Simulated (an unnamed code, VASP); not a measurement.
Two plane-wave programs on CsSc

Contents of INCAR:

```
ALGO     = Normal         # electronic algorithm
EDIFF    = 1E-6           # SCF threshold, eV
EDIFFG   = -0.04          # ionic threshold
ENCUT    = 600            # plane-wave cutoff, eV
GGA      = PE             # functional
IBRION   = 2              # ionic algorithm
ISIF     = 3              # what is computed and relaxed
ISMEAR   = 0              # smearing method
LASPH    = True           # aspherical terms in the spheres
LCHARG   = False          # write CHGCAR
LREAL    = False          # projectors in reciprocal space
LWAVE    = False          # write WAVECAR
NELM     = 80             # most SCF steps
NSW      = 90             # ionic steps
PREC     = Accurate       # precision mode
SIGMA    = 0.1            # smearing width, eV
```

The input KPOINTS:

```
k-points
0
Gamma
  3 3 4
```

The input POSCAR:

```
CsSc
1.0
    6.4262069464      0.0000000000      0.0000000000
   -3.2131034732      5.5652584656      0.0000000000
    0.0000000000      0.0000000000      5.1847806045
Cs Sc
3 3
Direct
    0.5000000000      0.0000000000      0.0000000000
    0.5000000000      0.5000000000      0.0000000000
    0.0000000000      0.5000000000      0.0000000000
    0.0000000000      0.0000000000      0.0000000000
    0.3333333333      0.6666666667      0.5000000000
    0.6666666667      0.3333333333      0.5000000000
```

Input for the unnamed code:

```yaml
crystal:
  lattice:
    - [6.4262069464, 0.0, 0.0]
    - [-3.2131034732, 5.5652584656, 0.0]
    - [0.0, 0.0, 5.1847806045]
  atoms:
    - { symbol: Cs, position: [0.5, 0.0, 0.0] }
    - { symbol: Cs, position: [0.5, 0.5, 0.0] }
    - { symbol: Cs, position: [0.0, 0.5, 0.0] }
    - { symbol: Sc, position: [0.0, 0.0, 0.0] }
    - { symbol: Sc, position: [0.3333333333, 0.6666666667, 0.5] }
    - { symbol: Sc, position: [0.6666666667, 0.3333333333, 0.5] }
basis:
  ecutwfc: 420
kpoints:
  mp_grid: { grid: [3, 3, 4] }
hamiltonian:
  xc: pbe
scf:
  occupations: { method: gaussian, width: 0.1 }
  lower_state_search: "off"
output:
  forces: true
  stress: true
  eigenvalues: true
relax:
  adjacent_minimum: "off"
  f_tol: 0.04
  max_steps: 70
  cell: { stress_tol: 0.4 }
```

Alike in both runs: task relaxation of cell and atoms; functional PBE; k mesh 3 × 3 × 4; occupations gaussian, width 0.1 eV; no spin polarisation.

```csv
,VASP,unnamed code
version,VASP 6.6.1,unnamed code
potentials or method,"VASP PAW PBE potentials, release 64 (Cs_sv, Sc_sv), cutoff 600 eV","scalar-relativistic, plane waves, PAW"
valence electrons in the cell,60,60
```

```tsv
	VASP	unnamed code	unnamed code less VASP
gap on the k mesh at the Fermi level, each at its own relaxed structure (eV)	none	none	-
relaxed volume (Å³/atom)	59.09	58.20	-0.894
relaxed length of the cell vector where the two differ most in proportion (Å)	7.996	7.915	-0.0811
```

A gap of «none» marks a metal or a gap that the smearing closes.

The k mesh is coarse, so the values compare programs but aren't converged. Spin-orbit coupling is off throughout. Noted on VASP's run: the volume moved by over 15 %.

How long it took:

- unnamed code: 42 s of wall time on 1 thread of an Intel Xeon 6975P-C (Granite Rapids), started by `dft run input.yaml --threads 1 --pin off --max-ram 2560MiB --backend cpu --events-out ev --progress --plain --runs-dir out`.

Each run was timed once on a host shared with other jobs, which can slow it. The unnamed code's time covers its whole relaxation, of 10 steps. The unnamed code was a development build. These times show the scale of the cost.
